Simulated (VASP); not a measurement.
A run of VASP 6.6.1 is set up as follows.

The input INCAR:

```
PREC = Accurate ; ENCUT = 500
EDIFF = 1E-6 ; ISMEAR = -1
SIGMA = 0.15 ; LREAL = F
LASPH = T ; NELM = 120
ALGO = Normal ; ISIF = 2
LWAVE = F ; LCHARG = F
NBANDS = 11 ; GGA_COMPAT = F
```

The input KPOINTS:

```
regular mesh
0
Gamma
  15 15 15
```

File POSCAR:

```
Pt
1.0
    0.0000000000      1.9609000000      1.9609000000
    1.9609000000      0.0000000000      1.9609000000
    1.9609000000      1.9609000000      0.0000000000
Pt
1
Direct
    0.0000000000      0.0000000000      0.0000000000
```

Potentials or basis: VASP PAW LDA potentials, release 64 (Pt).

Command:

```console
$ cat potpaw_LDA.64/Pt/POTCAR > POTCAR
$ mpirun -np 1 vasp_std > vasp.out
```

What does it give for the band gap on the k mesh?

Zero (bands 5 and 6 overlap by 2.18 eV).

Predict the pressure.

-4.7 GPa.

Caveat: the cell stands under tension; spin-orbit coupling is left out, which moves the levels of the heavy elements.

The LDA single point behind this needed 27 s on one MPI rank of Intel Xeon 8481C. The host was shared with other jobs.
